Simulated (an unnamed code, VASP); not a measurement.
# Ta in VASP and in the unnamed code

```
CELL_PARAMETERS angstrom
-1.62780 1.62780 1.62780
1.62780 -1.62780 1.62780
1.62780 1.62780 -1.62780
ATOMIC_POSITIONS crystal
Ta 0.00000 0.00000 0.00000
```

Alike in both runs: functional LDA; k mesh 16 × 16 × 16; occupations fermi-dirac, width 0.15 eV; no spin polarisation.

The unnamed code relaxed the structure, and its values are those at the end. VASP's run is a single point on that final structure, the one shown.

```csv
,VASP,unnamed code
version,VASP 6.6.1,unnamed code
potentials or method,"VASP PAW LDA potentials, release 64 (Ta_pv), cutoff 520 eV","scalar-relativistic, plane waves, PAW"
valence electrons in the cell,11,13
```

```csv
,VASP,unnamed code,unnamed code less VASP
gap on the k mesh at the Fermi level (eV),none,none,-
pressure (GPa),0.9,0.0,-0.86
```

LDA's correlation is that of Perdew and Zunger in VASP and of Perdew and Wang (1992) in the unnamed code. A gap of «none» marks a metal or a gap that the smearing closes. VASP's potentials hold 11 valence electrons a cell and the unnamed code's 13, so a difference there can come from the potentials and not from the codes.

Neither program's run includes spin-orbit coupling.

How long it took:

|  | VASP | unnamed code |
| --- | --- | --- |
| wall time | not given | 4 s |
| run on | 1 core | 3 threads |
| processor | Intel Xeon Platinum 8488C (Sapphire Rapids) | Intel Xeon at 2.3 GHz |
| launch command | `mpirun -np 1 vasp_std > vasp.out` | `dft run input.yaml --threads 3 --pin off --max-ram 6144MiB --backend cpu --events-out ev --progress --plain --runs-dir out` |

Each run was timed once on a host shared with other jobs, which can slow it. The unnamed code's time covers its whole relaxation, of 4 steps. The unnamed code was a development build.
